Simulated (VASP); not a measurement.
Wanted: the native input for a VASP 6.6.1 run.

| Quantity | Value |
| --- | --- |
| Task | single point |
| Functional | HSE06 |
| Potentials or basis | VASP PAW PBE potentials, release 64 (Te, Ti_sv) |
| Cutoff | 520 eV |
| k mesh | 3 × 3 × 3 |
| Occupations | gaussian, width 0.0178 eV |
| Spin | no spin polarisation |
| Dipole correction | no |
| Grid for exact exchange (PRECFOCK) | Fast |
| Further INCAR settings | ALGO = Normal; EDIFF = 1e-06; NBANDS = 52 |
| Share of exact exchange | 0.25 |
| Screening parameter | 0.2079 1/Å |

The system is Ti5Te4.

```
Te Ti
1.0
     0.00000    0.00000    3.78331
     5.09723   -5.09723    1.89165
     5.09723    5.09723   -1.89165
Te Ti
4 5
Direct
  0.27970 0.77920 0.33860
  0.05890 0.66140 0.77920
  0.72030 0.22080 0.66140
  0.94110 0.33860 0.22080
  0.00000 0.00000 0.00000
  0.37520 0.93920 0.68960
  0.31440 0.31040 0.93920
  0.62480 0.06080 0.31040
  0.68560 0.68960 0.06080
```

The input as run:

POSCAR

```
Ti5Te4
1.0
    0.0000000000      0.0000000000      3.7833060000
    5.0972330000     -5.0972330000      1.8916530000
    5.0972330000      5.0972330000     -1.8916530000
Te Ti
4 5
Direct
    0.2797000000      0.7792000000      0.3386000000
    0.0589000000      0.6614000000      0.7792000000
    0.7203000000      0.2208000000      0.6614000000
    0.9411000000      0.3386000000      0.2208000000
    0.0000000000      0.0000000000      0.0000000000
    0.3752000000      0.9392000000      0.6896000000
    0.3144000000      0.3104000000      0.9392000000
    0.6248000000      0.0608000000      0.3104000000
    0.6856000000      0.6896000000      0.0608000000
```

INCAR.step1

```
SYSTEM = Ti5Te4
  PREC = Accurate
  ENCUT = 520
  EDIFF = 1E-5
  ISMEAR = 0
  SIGMA = 0.0178
  LREAL = .False.
  LASPH = .True.
  NELM = 100
  ALGO = Normal
  ISIF = 2
  LWAVE = .True.
  GGA = PE
  NBANDS = 52
  KPAR = 4
```

INCAR.step2

```
SYSTEM = Ti5Te4
  PREC = Accurate
  ENCUT = 520
  EDIFF = 1E-6
  ISMEAR = 0
  SIGMA = 0.0178
  LREAL = .False.
  LASPH = .True.
  NELM = 100
  ALGO = Normal
  ISIF = 2
  LWAVE = .False.
  LCHARG = .True.
  GGA = PE
  LHFCALC = .True.
  HFSCREEN = 0.2079
  PRECFOCK = Fast
  LVHAR = .True.
  ISTART = 1
  NBANDS = 52
  KPAR = 4
```

KPOINTS

```
regular mesh
0
Gamma
  3 3 3
  0 0 0
```

Potentials or basis: VASP PAW PBE potentials, release 64 (Te, Ti_sv).

Launch:

```bash
$ cat potpaw_PBE.64/Te/POTCAR potpaw_PBE.64/Ti_sv/POTCAR > POTCAR
$ cp INCAR.step1 INCAR
$ mpirun -np 4 vasp_std > vasp.out
$ cp INCAR.step2 INCAR
$ mpirun -np 4 vasp_std > vasp.out
```

Results of the run:

* Pressure: -3.7 GPa
* Largest force: 0.323 eV/Å
* Band gap on the k mesh: zero (bands 42 and 43 overlap by 0.85 eV)

Caveat: the k points lie up to 0.59 Å⁻¹ apart, too coarse for converged energies and pressures of a metal; the PAW data sets were made with another functional, which shifts forces and pressure a little; spin-orbit coupling is left out, which moves the levels of the heavy elements.

Wall time 26 min on 4 MPI ranks on Intel(R) Xeon(R) Platinum 8375C CPU @ 2.90GHz (Ice Lake) (shared host), peak memory 0.45 GiB a rank.
